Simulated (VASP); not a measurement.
Wanted: the native input for a VASP 6.6.1 run.

```
Task                   : single point
Functional             : PBEsol
Potentials or basis    : VASP PAW PBE potentials, release 64 (Rb_sv, Cl, C, O)
Cutoff                 : 520 eV
k mesh                 : 2 × 2 × 1
Occupations            : gaussian, width 0.05 eV
Spin                   : no spin polarisation
Dipole correction      : no
Further INCAR settings : LREAL = Auto; ALGO = Normal; EDIFF = 1e-06; NBANDS = 87
```

The structure of Rb8CCl8O2 lies in POSCAR:

```
Rb8CCl8O2
1.0
    7.8719410000      0.0000000000      0.0000000000
    0.0000000000      7.8719410000      0.0000000000
    0.0000000000      0.0000000000     18.9039560000
Rb Cl C O
8 8 1 2
Direct
    0.0000000000      0.0000000000      0.0528989805
   -0.1546015144      0.0453612394      0.2539152651
    0.0000000000      0.4999999365      0.0528989805
   -0.1712510294      0.5918094406      0.4178529087
    0.4999999365      0.0000000000      0.0528989805
    0.3216995656      0.1330192897      0.3266010564
    0.4999999365      0.4999999365      0.0528989805
    0.3953098734      0.6276984291      0.2608474120
    0.2515097611      0.2509929889     -0.0366427535
    0.2226096461      0.2512938042      0.1670348259
    0.2498095451      0.7514311909      0.1143289796
    0.0986320909      0.8130694831      0.3476583420
    0.7470976980      0.2491217858      0.1117764451
    0.6400577697      0.3537079356      0.3216438930
    0.7466722629      0.7538322505      0.1216645870
    0.5983097434      0.8736288801      0.3637192131
   -0.0851590478      1.0343601407      0.4683669386
   -0.0511958868      1.1598342772      0.4384427260
   -0.1159181706      0.9146134352      0.5024818615
```

These files were run (other wordings do the same):

INCAR

```
PREC = Accurate ; ENCUT = 520
EDIFF = 1E-6 ; ISMEAR = 0
SIGMA = 0.05 ; LREAL = Auto
LASPH = T ; NELM = 80
ALGO = Normal ; ISIF = 2
LWAVE = F ; LCHARG = T
GGA = PS ; LELF = T
LVHAR = T ; NBANDS = 87
```

KPOINTS

```
regular mesh
0
Gamma
  2 2 1
```

Potentials or basis: VASP PAW PBE potentials, release 64 (Rb_sv, Cl, C, O).

Run with:

```sh
$ cat potpaw_PBE.64/Rb_sv/POTCAR potpaw_PBE.64/Cl/POTCAR potpaw_PBE.64/C/POTCAR potpaw_PBE.64/O/POTCAR > POTCAR
$ mpirun -np 1 vasp_std > vasp.out
```

It gave:

```json
{
  "Largest force": "0.701 eV/Å",
  "Band gap on the k mesh": "3.69 eV"
}
```

Caveat: there is no dipole correction, which matters where the two faces differ; the PAW data sets were made with another functional, which shifts forces and pressure a little.

It took 9.7 min on 1 thread of Intel Xeon 8481C, on a shared host, peak memory 1.1 GiB.
